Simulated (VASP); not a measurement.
Here is a VASP 6.6.1 calculation.

POSCAR

```
MgO
1.0
    2.6604928845      0.0000000000      0.0000000000
    0.0000000000      2.6604928845      0.0000000000
    0.0000000000      0.0000000000      2.6604928845
Mg O
1 1
Direct
    0.0000000000      0.0000000000      0.0000000000
    0.5000000000      0.5000000000      0.5000000000
```

File INCAR.step1:

```
SYSTEM = MgO
PREC = Accurate
ENCUT = 920
ISMEAR = 0
SIGMA = 0.05
LREAL = .FALSE.
LASPH = .TRUE.
NELM = 120
NBANDS = 15
GGA = PE
ALGO = Normal
EDIFF = 1E-5
LWAVE = .TRUE.
LCHARG = .FALSE.
GGA_COMPAT = .FALSE.
```

INCAR.step2

```
SYSTEM = MgO
PREC = Accurate
ENCUT = 920
EDIFF = 1E-6
ISMEAR = 0
SIGMA = 0.05
LREAL = .FALSE.
LASPH = .TRUE.
NELM = 120
ALGO = Normal
ISIF = 2
LWAVE = .FALSE.
LCHARG = .FALSE.
METAGGA = R2SCAN
LMIXTAU = .TRUE.
NBANDS = 15
ISTART = 1
GGA_COMPAT = .FALSE.
```

Contents of KPOINTS:

```
Automatic mesh
0
G
  8 8 8
  0 0 0
```

Potentials or basis: VASP PAW PBE potentials, release 64 (Mg_sv, O).

The run is started by

```sh
$ cat potpaw_PBE.64/Mg_sv/POTCAR potpaw_PBE.64/O/POTCAR > POTCAR
$ cp INCAR.step1 INCAR
$ mpirun -np 1 vasp_std > vasp.out
$ cp INCAR.step2 INCAR
$ mpirun -np 1 vasp_std > vasp.out
```

(1) Predict the band gap on the k mesh.

(2) Estimate the pressure.

Answers

(1) 3.13 eV (least direct gap 4.13 eV).

(2) -5.8 GPa.

Caveat: the cell stands under tension; the PAW data sets were made with another functional, which shifts forces and pressure a little.

Timing: the r2SCAN single point behind this (2 atoms in its input) needed 32 s (wall time) on one MPI rank of Intel Xeon 6975P-C (Granite Rapids). The host was shared with other jobs, which can slow a run.
